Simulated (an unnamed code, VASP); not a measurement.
# Two plane-wave programs on In

File INCAR:

```
SYSTEM = In
PREC = Accurate
ENCUT = 520
EDIFF = 1E-6
ISMEAR = 0
SIGMA = 0.15
LREAL = .FALSE.
LASPH = .TRUE.
NELM = 60
ALGO = Fast
ISIF = 2
LWAVE = .FALSE.
LCHARG = .FALSE.
GGA = PS
NBANDS = 12
```

File KPOINTS:

```
regular mesh
0
G
  20 20 20
  0 0 0
```

The input POSCAR:

```
In
1.0
   -1.6261500000      1.6261500000      2.4739500000
    1.6261500000     -1.6261500000      2.4739500000
    1.6261500000      1.6261500000     -2.4739500000
In
1
Direct
    0.0000000000      0.0000000000      0.0000000000
```

Input for the unnamed code:

```yaml
crystal:
  lattice:
    - [-1.62615, 1.62615, 2.47395]
    - [1.62615, -1.62615, 2.47395]
    - [1.62615, 1.62615, -2.47395]
  atoms:
    - { symbol: In, position: [0.0, 0.0, 0.0] }
basis:
  ecutwfc: 420
kpoints:
  mp_grid: { grid: [20, 20, 20] }
hamiltonian:
  xc: pbesol
scf:
  occupations: { method: gaussian, width: 0.15 }
output:
  forces: true
  stress: true
  eigenvalues: true
```

Alike in both runs: task single point; functional PBEsol; k mesh 20 × 20 × 20; occupations gaussian, width 0.15 eV; no spin polarisation.

|  | VASP | unnamed code |
| --- | --- | --- |
| version | VASP 6.6.1 | unnamed code |
| potentials or method | VASP PAW PBE potentials, release 64 (In_d) | scalar-relativistic, plane waves, PAW |
| plane-wave cutoff (eV) | 520 | 420 |
| valence electrons in the cell | 13 | 13 |

```tsv
	VASP	unnamed code	unnamed code less VASP
gap on the k mesh at the Fermi level (eV)	none	none	-
pressure (GPa)	-0.9	-0.9	-0.01
traceless stress, the component that is largest in VASP (GPa)	-0.16	-0.16	+0.003
```

VASP's potentials were made for PBE, not for PBEsol. A gap of «none» marks a metal or a gap that the smearing closes. The functional is the same, so the differences come from potentials, cutoffs and numerics.

How long it took:

- unnamed code: 10 s of wall time on 1 thread of an Intel Xeon Platinum 8488C (Sapphire Rapids), started by `dft run input.yaml --threads 1 --pin off --max-ram 2560MiB --backend cpu --events-out ev --progress --plain --runs-dir out`.

Each time is that of a single run on a host shared with other jobs, which can slow it. A run may also have computed things that aren't shown. The unnamed code was a development build. These times show the scale of the cost.
